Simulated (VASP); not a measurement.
Wanted: the native input for a VASP 6.6.1 run.

| Property | Result |
| --- | --- |
| Task | single point |
| Functional | RPBE |
| Potentials or basis | VASP PAW PBE potentials, release 64 (Ca_sv, F) |
| Cutoff | 600 eV |
| k mesh | 1 × 1 × 2 |
| Occupations | gaussian, width 0.1 eV |
| Spin | no spin polarisation |
| Dipole correction | no |
| Further INCAR settings | ALGO = Normal; EDIFF = 1e-06; NBANDS = 19 |

The structure of CaF2 lies in POSCAR:

```
CaF2
1.0
    3.7495730000      0.0000000000      0.0000000000
    0.0000000000      3.7495730000      0.0000000000
    0.0000000000      0.0000000000      3.0228940000
Ca F
1 2
Direct
    0.0000000000      0.0000000000      0.5000000000
    0.0000000000      0.5000000000      0.0000000000
    0.5000000000      0.0000000000      0.0000000000
```

One way to write it, as run:

INCAR

```
PREC     = Accurate       # precision mode
ENCUT    = 600            # plane-wave cutoff, eV
EDIFF    = 1E-6           # SCF threshold, eV
ISMEAR   = 0              # smearing method
SIGMA    = 0.1            # smearing width, eV
LREAL    = F              # projectors in reciprocal space
LASPH    = T              # aspherical terms in the spheres
NELM     = 120            # most SCF steps
ALGO     = Normal         # electronic algorithm
ISIF     = 2              # what is computed and relaxed
LWAVE    = F              # write WAVECAR
LCHARG   = F              # write CHGCAR
GGA      = RP             # functional
NBANDS   = 19             # bands
GGA_COMPAT= F
```

KPOINTS

```
regular mesh
0
Gamma
  1 1 2
```

Potentials or basis: VASP PAW PBE potentials, release 64 (Ca_sv, F).

Run with:

```console
$ cat potpaw_PBE.64/Ca_sv/POTCAR potpaw_PBE.64/F/POTCAR > POTCAR
$ mpirun -np 1 vasp_std > vasp.out
```

Results of the run:

```
Pressure               : 5.5 GPa
Band gap on the k mesh : 5.61 eV, indirect (least direct gap 5.67 eV)
```

Caveat: the k points lie up to 1.68 Å⁻¹ apart; the PAW data sets were made with another functional, which shifts forces and pressure a little.

It took 6.3 s on 1 thread of Intel Xeon 8259CL (shared host), peak memory 0.15 GiB.
